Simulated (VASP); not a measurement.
# GaP (sol): relaxation of the atoms with PBEsol

The system is GaP (sol).

```
Ga P
1.0
    -0.01700    2.70903    2.72602
     2.70903   -0.01700    2.72602
     2.69203    2.69203    0.00000
Ga P
1 1
Direct
  0.00000 0.00000 0.00000
  0.25000 0.25000 0.25000
```

This cell differs from its parent crystal: strained cell.

| Item | Value |
| --- | --- |
| Program | VASP 6.6.1 |
| Task | relaxation of the atoms |
| Functional | PBEsol |
| Potentials or basis | VASP PAW PBE potentials, release 64 (Ga_d, P) |
| Cutoff | 450 eV |
| k mesh | 8 × 8 × 8 |
| Occupations | gaussian, width 0.02 eV |
| Spin | no spin polarisation |
| Dipole correction | no |
| Further INCAR settings | ALGO = Normal; EDIFF = 1e-07; IBRION = 2; EDIFFG = -0.002; NSW = 60 |

```
Energy gained by relaxing : 0.2 meV/atom
Ionic steps               : 3
Pressure after relaxing   : 0.3 GPa
Band gap on the k mesh    : 1.41 eV, indirect (least direct gap 1.78 eV)
```

Stress tensor (GPa, compression positive):
```
 0.45  0.86  0.00
 0.86  0.45  0.00
 0.00  0.00 -0.03
```

Step by step:
```tsv
step	energy change (eV)	largest force (eV/Å)	pressure (GPa)
1	0.0000	0.0979	0.31
2	-0.0005	0.0021	0.29
3	-0.0005	0.0000	0.29
```

Final structure:
```cif
data_structure
_symmetry_space_group_name_H-M 'P 1'
_symmetry_Int_Tables_number 1
_cell_length_a 3.8432
_cell_length_b 3.8432
_cell_length_c 3.8071
_cell_angle_alpha 60.310
_cell_angle_beta 60.310
_cell_angle_gamma 60.206
_cell_volume 40.01
loop_
_atom_site_label
_atom_site_type_symbol
_atom_site_fract_x
_atom_site_fract_y
_atom_site_fract_z
_atom_site_occupancy
Ga1 Ga 0.99911 0.99911 0.00089 1
P1 P 0.25089 0.25089 0.24911 1
```

Levels at points of the mesh, in eV from the valence-band top:
| k point | band 5 | band 6 | band 7 | band 8 | band 9 | band 10 | band 11 | band 12 | band 13 |
| --- | --- | --- | --- | --- | --- | --- | --- | --- | --- |
| (0.00, 0.00, 0.00) | -14.52 | -12.68 | -0.10 | -0.09 | 0.00 | 1.78 | 3.68 | 3.78 | 3.83 |
| (0.50, 0.00, 0.00) | -14.51 | -10.58 | -6.84 | -1.23 | -1.13 | 1.62 | 4.57 | 4.66 | 8.08 |
| (0.50, 0.50, 0.00) | -14.50 | -9.64 | -6.96 | -2.87 | -2.71 | 1.42 | 1.72 | 10.55 | 10.60 |
| (0.00, 0.00, 0.50) | -14.51 | -10.52 | -6.81 | -1.25 | -1.24 | 1.49 | 4.55 | 4.56 | 8.01 |
| (0.50, 0.00, 0.50) | -14.50 | -9.61 | -6.91 | -2.83 | -2.83 | 1.41 | 1.62 | 10.54 | 10.56 |

It took 2.3 min on 1 thread of AMD EPYC 7R13, with other jobs on the host, peak memory 0.15 GiB.

Caveat: the cell differs from its parent crystal (strained cell); the PAW data sets were made with another functional, which shifts forces and pressure a little. A k mesh can miss the band edges.
